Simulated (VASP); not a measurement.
The system is C64O (a cell with a defect).

```
C O
1.0
     7.10761    0.00000    0.00000
     0.00000    7.10761    0.00000
     0.00000    0.00000    7.10761
C O
64 1
Direct
  0.00289 0.00271 0.00034
  0.00387 0.00218 0.49884
  0.99798 0.50377 0.99445
  0.99352 0.50775 0.49628
  0.50211 0.99986 0.00199
  0.51373 0.98738 0.50406
  0.50075 0.49989 0.99935
  0.49851 0.49574 0.50009
  0.12612 0.13047 0.12775
  0.13009 0.11848 0.63284
  0.12222 0.63880 0.11267
  0.12740 0.62411 0.62255
  0.62693 0.12631 0.12553
  0.63183 0.12246 0.62833
  0.62420 0.62637 0.12422
  0.62590 0.62347 0.62347
  0.25095 0.25160 0.00113
  0.28369 0.21749 0.53369
  0.25097 0.75530 0.99496
  0.25130 0.74982 0.49956
  0.74965 0.25139 0.99753
  0.75157 0.24996 0.50034
  0.75090 0.75116 0.99906
  0.75186 0.74939 0.49839
  0.37293 0.37843 0.12410
  0.38732 0.36809 0.64003
  0.37646 0.87649 0.12570
  0.37962 0.87067 0.62721
  0.86760 0.37839 0.11695
  0.87716 0.37560 0.62277
  0.87587 0.87901 0.12403
  0.87843 0.87562 0.62368
  0.25381 0.00042 0.25462
  0.25387 0.99606 0.75428
  0.24029 0.52135 0.23101
  0.25232 0.49716 0.75012
  0.75182 0.00104 0.24982
  0.75499 0.99916 0.75102
  0.74691 0.50191 0.24771
  0.75121 0.49954 0.74815
  0.39545 0.10479 0.38602
  0.37851 0.12436 0.87939
  0.37163 0.62577 0.37255
  0.37639 0.62519 0.87452
  0.87618 0.12910 0.37396
  0.87810 0.12670 0.87510
  0.87201 0.63016 0.37247
  0.87521 0.62708 0.87136
  0.98613 0.25823 0.23881
  0.00360 0.25064 0.74913
  0.99911 0.75556 0.24667
  0.00266 0.75062 0.74786
  0.50228 0.24778 0.25335
  0.50927 0.24788 0.75857
  0.50059 0.74972 0.24978
  0.50231 0.74720 0.75037
  0.09255 0.40876 0.34262
  0.12592 0.37629 0.87478
  0.12677 0.87642 0.37504
  0.12784 0.87682 0.87450
  0.62519 0.37459 0.37538
  0.62864 0.37483 0.87664
  0.63132 0.87089 0.37532
  0.62719 0.87509 0.87542
  0.23522 0.31259 0.39055
```

Base run:

* Program: VASP 6.6.1
* Functional: r2SCAN
* Potentials or basis: VASP PAW PBE potentials, release 64 (C, O)
* Cutoff: 580 eV
* k mesh: 1 × 1 × 1, shifted
* Occupations: fermi-dirac, width 0.05 eV
* Spin: no spin polarisation

Its results: band gap on the k mesh 5.62 eV; pressure 15.8 GPa; largest force 0.332 eV/Å.

Task: The run is repeated on the same cell with these changes: functional from r2SCAN to PBEsol; cutoff from 580 eV to 520 eV. What comes out?

Result: Band gap on the k mesh 5.13 eV; pressure 13.5 GPa; largest force 0.243 eV/Å.

Caveats: the PAW data sets were made with another functional, which shifts forces and pressure a little.

A k mesh can miss the band edges.

Wall-clock times with 65 atoms in the input: PBEsol single point, 79 s; r2SCAN single point, 4.3 min. They ran on one MPI rank of Intel Xeon 6975P-C (Granite Rapids). Launch command: `mpirun -np 1 vasp_std > vasp.out`. This isn't a like-for-like benchmark. The hosts were shared with other jobs, which can slow a run.
